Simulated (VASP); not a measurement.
The system is Nb.

```
Nb
1.0
    -1.65882    1.65882    1.65882
     1.65882   -1.65882    1.65882
     1.65882    1.65882   -1.65882
Nb
1
Direct
  0.00000 0.00000 0.00000
```

```yaml
Program: VASP 6.6.1
Task: relaxation of cell and atoms
Functional: PBEsol
Potentials_or_basis: VASP PAW PBE potentials, release 64 (Nb_sv)
Cutoff: 500 eV
k_mesh: 14 × 14 × 14
Occupations: gaussian, width 0.1 eV
Spin: no spin polarisation
```

At the start: pressure -7.0 GPa; volume 18.26 Å³/atom.

Where does the relaxation end?

Over 4 steps the energy falls by 17.3 meV/atom and the volume is 17.50 Å³/atom (-4.2 %); space group Im-3m (No. 229, to 0.1 Å) before and after.

Step by step:
```csv
step,energy change (eV),largest force (eV/Å),pressure (GPa),volume (Å³)
1,0.0000,0.0000,-7.04,18.26
2,0.0410,0.0000,15.56,16.22
3,-0.0173,0.0000,-0.17,17.51
4,-0.0173,0.0000,-0.01,17.50
```

Final structure:
```cif
data_structure
_symmetry_space_group_name_H-M 'P 1'
_symmetry_Int_Tables_number 1
_cell_length_a 2.8326
_cell_length_b 2.8326
_cell_length_c 2.8326
_cell_angle_alpha 109.471
_cell_angle_beta 109.471
_cell_angle_gamma 109.471
_cell_volume 17.50
loop_
_atom_site_label
_atom_site_type_symbol
_atom_site_fract_x
_atom_site_fract_y
_atom_site_fract_z
_atom_site_occupancy
Nb1 Nb 0.00000 0.00000 0.00000 1
```

Caveat: the PAW data sets were made with another functional, which shifts forces and pressure a little.

The PBEsol cell relaxation behind this took 34 s on one MPI rank of Intel Xeon 8481C. Launch command: `mpirun -np 1 vasp_std > vasp.out`. The host was shared with other jobs, which can slow a run.
